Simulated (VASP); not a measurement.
Here is a VASP 6.6.1 calculation.

INCAR

```
SYSTEM = TaN
ALGO = Normal
EDIFF = 1E-6
ENCUT = 600
GGA = PE
GGA_COMPAT = .False.
ISIF = 2
ISMEAR = 0
LASPH = .True.
LCHARG = .False.
LREAL = .False.
LWAVE = .False.
NBANDS = 15
NELM = 120
PREC = Accurate
SIGMA = 0.1
```

Contents of KPOINTS:

```
k-points
0
Gamma
  8 8 8
  0 0 0
```

The input POSCAR:

```
TaN
1.0
    0.0000000000      2.0271802429      2.0271802429
    2.0271802429      0.0000000000      2.0271802429
    2.0271802429      2.0271802429      0.0000000000
Ta N
1 1
Direct
    0.0000000000      0.0000000000      0.0000000000
    0.5000000000      0.5000000000      0.5000000000
```

Potentials or basis: VASP PAW PBE potentials, release 64 (Ta_pv, N).

Run with:

```console
$ cat potpaw_PBE.64/Ta_pv/POTCAR potpaw_PBE.64/N/POTCAR > POTCAR
$ mpirun -np 1 vasp_std > vasp.out
```

Question: Predict the band gap on the k mesh.

Answer: Zero (bands 8 and 9 overlap by 5.67 eV).

Question: Estimate the pressure.

Answer: 152.4 GPa.

Caveat: the cell differs from its parent crystal (W replaced by Ta, lengths x 1.021, strained); the cell stands under pressure; spin-orbit coupling is left out, which moves the levels of the heavy elements.

The PBE single point behind this (2 atoms in its input) needed 9.6 s of wall time on one MPI rank of AMD EPYC 7R43 (Zen 3). The host was shared, so the time is rough.
